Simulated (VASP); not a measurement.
Input of a VASP 6.6.1 run:

File INCAR:

```
ALGO = Normal ; DIPOL = 0.5 0.5 0.296
EDIFF = 1E-6 ; ENCUT = 400
GGA = PE ; GGA_COMPAT = F
IDIPOL = 3 ; ISIF = 2
ISMEAR = 0 ; ISPIN = 2
LASPH = T ; LCHARG = F
LDIPOL = T ; LMAXMIX = 4
LORBIT = 11 ; LREAL = F
LWAVE = F ; MAGMOM = 1 0 0
NBANDS = 23 ; NELM = 200
NELMDL = -8 ; PREC = Accurate
SIGMA = 0.1
```

File KPOINTS:

```
k-points
0
Gamma
  6 6 1
```

File POSCAR:

```
PtIBr
1.0
    3.8057854293     -0.0000000034      0.0000000000
   -1.9028927117      3.2959068648      0.0000000000
    0.0000000000      0.0000000000     30.3147630400
Pt I Br
1 1 1
Direct
    0.0000000000      0.0000000000      0.2959227693
    0.6666666667      0.3333333333      0.3510854613
    0.6666666667      0.3333333333      0.2398863832
```

Potentials or basis: VASP PAW PBE potentials, release 64 (Pt, I, Br).

Run with:

```sh
$ cat potpaw_PBE.64/Pt/POTCAR potpaw_PBE.64/I/POTCAR potpaw_PBE.64/Br/POTCAR > POTCAR
$ mpirun -np 1 vasp_std > vasp.out
```

Predict the net moment.

0.00 μB per cell.

What does it give for the band gap on the k mesh?

Zero (filled and empty bands overlap).

Estimate the largest force.

0.032 eV/Å.

Forces in eV/Å, atoms in the order of the input:
```
Pt   0.000  0.000  0.032
I    0.000  0.000 -0.025
Br   0.000  0.000 -0.007
```

Caveat: spin-orbit coupling is left out, which moves the levels of the heavy elements.

The PBE single point behind this (3 atoms in its input) took 7.9 min of wall time on one MPI rank of Intel Xeon (Emerald Rapids). The host was shared with other jobs.
